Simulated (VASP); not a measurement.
# SnH2 (I4/mmm) in VASP: single point with PBE

Aim: the single point of SnH2 with PBE.

Everything below comes from runs of VASP 6.6.1. Logs are shortened: lines on timing, memory, paths and dates and some standing lists are left out, and cuts for length are marked.

## Step 1: The cell of the first run

Symmetry: I4/mmm, No. 139, tetragonal system. The conventional cell has a = 3.813 Å, b = 3.813 Å, c = 5.363 Å, α = 90.00°, β = 90.00°, γ = 90.00°. Within 3.1 Å of Sn (site symmetry 4/mmm) lie 8 H at 2.33 Å. H (site symmetry -4m2) has 4 Sn at 2.33 Å and 6 H at 2.68 to 2.70 Å within 3.1 Å.

## Step 2: Single point, PBE

INCAR

```
ALGO = Normal
EDIFF = 1E-6
ENCUT = 520
GGA = PE
ISIF = 2
ISMEAR = 0
LASPH = True
LCHARG = False
LREAL = False
LWAVE = False
NBANDS = 15
NELM = 80
PREC = Accurate
SIGMA = 0.1
```

KPOINTS

```
k-points
0
Gamma
  16 16 16
```

POSCAR

```
SnH2
1.0
   -1.9067262015      1.9067262015      2.6813822786
    1.9067262015     -1.9067262015      2.6813822786
    1.9067262015      1.9067262015     -2.6813822786
Sn H
1 2
Direct
    0.0000000000      0.0000000000      0.0000000000
    0.7500000000      0.2500000000      0.5000000000
    0.2500000000      0.7500000000      0.5000000000
```

Potentials or basis: VASP PAW PBE potentials, release 64 (Sn_d, H).

The run is started by

```
$ cat potpaw_PBE.64/Sn_d/POTCAR potpaw_PBE.64/H/POTCAR > POTCAR
$ mpirun -np 1 vasp_std > vasp.out
```

OUTCAR:

```text
EDIFF = 1E-6
   ENCUT = 520
   GGA = PE
   ISIF = 2
   ISMEAR = 0
   LASPH = True
   LREAL = False
   NELM = 80
   PREC = Accurate

 ion  position               nearest neighbor table
   1  0.000  0.000  0.000-
   2  0.750  0.250  0.500-
   3  0.250  0.750  0.500-

  LATTYP: Found a body centered tetragonal cell.
 ALAT       =     3.8134524030
 C/A-ratio  =     1.4062754666

  Lattice vectors:

 A1 = (  -1.9067262015,   1.9067262015,   2.6813822786)
 A2 = (   1.9067262015,  -1.9067262015,   2.6813822786)
 A3 = (   1.9067262015,   1.9067262015,  -2.6813822786)

Analysis of symmetry for initial positions (statically):
=====================================================================
 Subroutine PRICEL returns:
 Original cell was already a primitive cell.

 Routine SETGRP: Setting up the symmetry group for a
 body centered tetragonal supercell.

 Subroutine GETGRP returns: Found 16 space group operations
 (whereof 16 operations were pure point group operations)
 out of a pool of 16 trial point group operations.

The static configuration has the point symmetry D_4h.

Analysis of symmetry for dynamics (positions and initial velocities):
=====================================================================
 Subroutine PRICEL returns:
 Original cell was already a primitive cell.

 Routine SETGRP: Setting up the symmetry group for a
 body centered tetragonal supercell.

 Subroutine GETGRP returns: Found 16 space group operations
 (whereof 16 operations were pure point group operations)
 out of a pool of 16 trial point group operations.

The dynamic configuration has the point symmetry D_4h.

 Subroutine INISYM returns: Found 16 space group operations
 (whereof 16 operations are pure point group operations),
 and found     1 'primitive' translations

----------------------------------------------------------------------------------------

                                     Primitive cell

  volume of cell :      38.9938

  direct lattice vectors                    reciprocal lattice vectors
    -1.906726201  1.906726201  2.681382279     0.000000000  0.262229574  0.186470987
     1.906726201 -1.906726201  2.681382279     0.262229574  0.000000000  0.186470987
     1.906726201  1.906726201 -2.681382279     0.262229574  0.262229574  0.000000000

  length of vectors
     3.802764855  3.802764855  3.802764855     0.321769760  0.321769760  0.370848620

  position of ions in fractional coordinates (direct lattice)
     0.000000000  0.000000000  0.000000000
     0.750000000  0.250000000  0.500000000
     0.250000000  0.750000000  0.500000000

  ion indices of the primitive-cell ions
   primitive index   ion index
                 1           1
                 2           2
                 3           3

----------------------------------------------------------------------------------------

 KPOINTS: k-points

Automatic generation of k-mesh.
 Grid dimensions read from file:
 generate k-points for:   16   16   16

 Generating k-lattice:

  Cartesian coordinates                     Fractional coordinates (reciprocal lattice)
     0.000000000  0.016389348  0.011654437     0.062500000  0.000000000  0.000000000
     0.016389348  0.000000000  0.011654437     0.000000000  0.062500000  0.000000000
     0.016389348  0.016389348  0.000000000     0.000000000  0.000000000  0.062500000

  Length of vectors
     0.020110610  0.020110610  0.023178039

  Shift w.r.t. Gamma in fractional coordinates (k-lattice)
     0.000000000  0.000000000  0.000000000

 Subroutine IBZKPT returns following result:
 ===========================================

 Found    349 irreducible k-points:

 Following reciprocal coordinates:
            Coordinates               Weight
  0.000000  0.000000  0.000000      1.000000
  0.062500  0.000000  0.000000      8.000000
  0.125000  0.000000  0.000000      8.000000
  0.187500 -0.000000  0.000000      8.000000
  0.250000  0.000000  0.000000      8.000000
  0.312500  0.000000  0.000000      8.000000
[... 16 lines left out ...]
 -0.125000  0.062500  0.000000     16.000000
 -0.062500  0.062500  0.000000      4.000000
 [... further k-points ...]
   k-points           NKPTS =    349   k-points in BZ     NKDIM =    349   number of bands    NBANDS=     15
   number of dos      NEDOS =    301   number of ions     NIONS =      3
   total plane-waves  NPLWV =  21952
   dimension x,y,z NGX =    28 NGY =   28 NGZ =   28
   dimension x,y,z NGXF=    56 NGYF=   56 NGZF=   56
   ions per type =               1   2
   NGX,Y,Z   is equivalent  to a cutoff of  12.24, 12.24, 12.24 a.u.
   NGXF,Y,Z  is equivalent  to a cutoff of  24.48, 24.48, 24.48 a.u.
 SYSTEM =  unknown system
   PREC   = accura    normal or accurate (medium, high low for compatibility)
   ISTART =      0    job   : 0-new  1-cont  2-samecut
   ICHARG =      2    charge: 1-file 2-atom 10-const
   ISPIN  =      1    spin polarized calculation?
   LNONCOLLINEAR =      F non collinear calculations
   LSORBIT =      F    spin-orbit coupling
   LASPH  =      T    aspherical Exc in radial PAW
   ENCUT  =  520.0 eV  38.22 Ry    6.18 a.u.   7.07  7.07  7.07*2*pi/ulx,y,z
   NELM   =     80;   NELMIN=  2; NELMDL= -5     # of ELM steps
   EDIFF  = 0.1E-05   stopping-criterion for ELM
   LREAL  =      F    real-space projection
   EDIFFG = 0.1E-04   stopping-criterion for IOM
   NSW    =      0    number of steps for IOM
   IBRION =     -1    ionic relax: 0-MD 1-quasi-New 2-CG
   NFREE  =      0    steps in history (QN), initial steepest desc. (CG)
   ISIF   =      2    stress and relaxation
   ISYM   =      2    0-nonsym 1-usesym 2-fastsym
   POTIM  = 0.5000    time-step for ionic-motion
   TEBEG  =    0.0;   TEEND  =   0.0 temperature during run
   PSTRESS=    0.0 pullay stress
   NELECT =      16.0000    total number of electrons
   NUPDOWN=      -1.0000    fix difference up-down
   EMIN   =  10.00;   EMAX   =-10.00  energy-range for DOS
   EFERMI =   0.00;   METHOD = LEGACY
   ISMEAR =     0;   SIGMA  =   0.10  broadening in eV -4-tet -1-fermi 0-gaus
   EFERMI_NEDOS =   21; number of points for ismear=-14 and -15
   IALGO  =     38    algorithm
   IMIX   =      4    mixing-type and parameters
     AMIX     =   0.40;   BMIX     =  1.00
     AMIX_MAG =   1.60;   BMIX_MAG =  1.00
  volume/ion in A,a.u.               =      13.00        87.71
  Fermi-wavevector in a.u.,A,eV,Ry     =   1.216512  2.298874 20.135278  1.479901
  Thomas-Fermi vector in A             =   2.351863
   LORBIT       =      0    0 simple, 1 ext, 2 COOP (PROOUT), +10 PAW based schemes
   GGA     = PE    functional components
   LHFCALC =     F    Hartree Fock is set to
   AEXX    =    0.0000 exact exchange contribution
   IVDW    =     0    specifies the selected vdW correction
   LEPSILON=     F    determine dielectric tensor
   LRPA    =     F    only Hartree local field effects (RPA)
 non-spin polarized calculation
 Gauss-broadening in eV      SIGMA  =   0.10
  energy-cutoff  :      520.00
  volume of cell :       38.99
 maximum number of plane-waves:      1063
   NGX = 15   NGY = 15   NGZ = 15

 number of electron      15.9999993 magnetization

 Free energy of the ion-electron system (eV)
  ---------------------------------------------------
  ext. energy  EPLUGINS =         0.00000000
  ---------------------------------------------------
  free energy    TOTEN  =        -9.04779896 eV

  energy without entropy =       -9.04488003  energy(sigma->0) =       -9.04633949

 E-fermi :   5.7247     XC(G=0):  -9.5565

 val. band max:        5.7164182060   @ k =   0.3125   0.0625   0.0000
 cond. band min:       5.7301824939   @ k =  -0.0625   0.3125   0.0625
 fundamental gap:      0.0137642880
 Fermi energy:         5.7247207528

 k-point     1 :       0.0000    0.0000    0.0000
  band No.  band energies     occupation
      1     -16.1505      2.00000
      2     -16.1505      2.00000
      3     -16.1488      2.00000
      4     -16.1293      2.00000
      5     -16.1285      2.00000
      6      -5.6198      2.00000
      7       4.7447      2.00000
      8      10.0220      0.00000
      9      10.0220      0.00000
     10      10.0273      0.00000
     11      10.4213      0.00000
     12      13.5676      0.00000
     13      13.5676      0.00000
     14      13.5782      0.00000
     15      16.4331      0.00000

 k-point     2 :       0.0625    0.0000    0.0000
  band No.  band energies     occupation
      1     -16.1504      2.00000
      2     -16.1494      2.00000
      3     -16.1480      2.00000
      4     -16.1292      2.00000
      5     -16.1285      2.00000
      6      -5.5605      2.00000
      7       4.6742      2.00000
      8       8.9992      0.00000
      9       9.9222      0.00000
     10       9.9298      0.00000
     11      10.9454      0.00000
     12      13.7222      0.00000
     13      13.7283      0.00000
     14      14.1528      0.00000
     15      16.1455      0.00000

 k-point     3 :       0.1250    0.0000    0.0000
  band No.  band energies     occupation
      1     -16.1510      2.00000
      2     -16.1467      2.00000
      3     -16.1456      2.00000
      4     -16.1285      2.00000
      5     -16.1280      2.00000
      6      -5.3827      2.00000
      7       4.4134      2.00000
      8       7.7792      0.00000
      9       9.6757      0.00000
     10       9.6929      0.00000
     11      11.0567      0.00000
     12      14.0826      0.00000
     13      14.0931      0.00000
     14      15.3161      0.00000
     15      16.1047      0.00000
[... 343 lines left out ...]
 k-point    23 :      -0.1250    0.0625    0.0000
  band No.  band energies     occupation
      1     -16.1533      2.00000
      2     -16.1456      2.00000
      3     -16.1441      2.00000
      4     -16.1307      2.00000
      5     -16.1267      2.00000
      6      -5.4030      2.00000
      7       4.4896      2.00000
      8       7.9534      0.00000
      9       9.3342      0.00000
     10       9.5749      0.00000
     11      11.4442      0.00000
     12      13.9659      0.00000
     13      14.5148      0.00000
     14      14.9380      0.00000
     15      15.3394      0.00000

 k-point    24 :      -0.0625    0.0625    0.0000
  band No.  band energies     occupation
      1     -16.1521      2.00000
      2     -16.1482      2.00000
      3     -16.1467      2.00000
      4     -16.1300      2.00000
      5     -16.1278      2.00000
      6      -5.5410      2.00000
      7       4.6597      2.00000
      8       8.9796      0.00000
      9       9.6704      0.00000
     10       9.6708      0.00000
     11      11.2741      0.00000
     12      13.8000      0.00000
     13      14.0363      0.00000
     14      14.0365      0.00000
     15      15.7444      0.00000

 [... further k-points ...]
[... 5 lines left out ...]
  --------------------------------------------------------------------------------------
  -------------------------------------------------------------------------------------
  Total       -0.0281321     -0.0281321     -0.0070404      0.0000000      0.0000000      0.0000000
  in kB       -1.1558905     -1.1558905     -0.2892747      0.0000000      0.0000000      0.0000000
  external PRESSURE =      -0.8670186 kB  Pullay stress =       0.0000000 kB

 VOLUME and BASIS-vectors are now :
 -----------------------------------------------------------------------------
  energy-cutoff  :      520.00
  volume of cell :       38.99
      direct lattice vectors                 reciprocal lattice vectors
    -1.906726201  1.906726201  2.681382279     0.000000000  0.262229574  0.186470987
     1.906726201 -1.906726201  2.681382279     0.262229574  0.000000000  0.186470987
     1.906726201  1.906726201 -2.681382279     0.262229574  0.262229574  0.000000000

 POSITION                                       TOTAL-FORCE (eV/Angst)
 -----------------------------------------------------------------------------------
      0.00000      0.00000      0.00000        -0.000000      0.000000     -0.000000
     -0.00000      1.90673      1.34069        -0.000000     -0.000000      0.000000
      1.90673     -0.00000      1.34069         0.000000     -0.000000      0.000000
 -----------------------------------------------------------------------------------
    total drift:                               -0.000000     -0.000000      0.000000

  FREE ENERGIE OF THE ION-ELECTRON SYSTEM (eV)
  ---------------------------------------------------
  free  energy   TOTEN  =        -9.0477989612 eV

  energy  without entropy=       -9.0448800275  energy(sigma->0) =       -9.04633949
```

It took 5.1 min on 1 thread of Intel Xeon 8259CL, shared host; peak memory 0.31 GiB.

Results:

```yaml
Free_energy: -9.0478 eV
Pressure: -0.1 GPa
Band_gap_on_the_k_mesh: zero (bands 8 and 9 overlap by 5.18 eV)
```

Stress tensor (GPa, compression positive):
```
-0.12  0.00  0.00
 0.00 -0.12  0.00
 0.00  0.00 -0.03
```

Levels at points of the mesh, in eV from the Fermi level:
```tsv
k point	band 4	band 5	band 6	band 7	band 8	band 9	band 10	band 11	band 12	band 13
(0.00, 0.00, 0.00)	-21.85	-21.85	-11.34	-0.98	4.30	4.30	4.30	4.70	7.84	7.84
(0.50, 0.00, 0.00)	-21.83	-21.82	-8.26	-6.45	0.35	2.79	2.85	3.87	7.52	7.59
(0.50, 0.50, 0.00)	-21.82	-21.82	-6.62	-6.21	-2.59	0.39	0.41	3.86	9.27	16.24
(0.50, 0.50, 0.50)	-21.82	-21.82	-6.57	-6.16	-2.64	0.35	0.35	3.80	9.21	16.32
```

Caveat: spin-orbit coupling is left out, which moves the levels of the heavy elements.
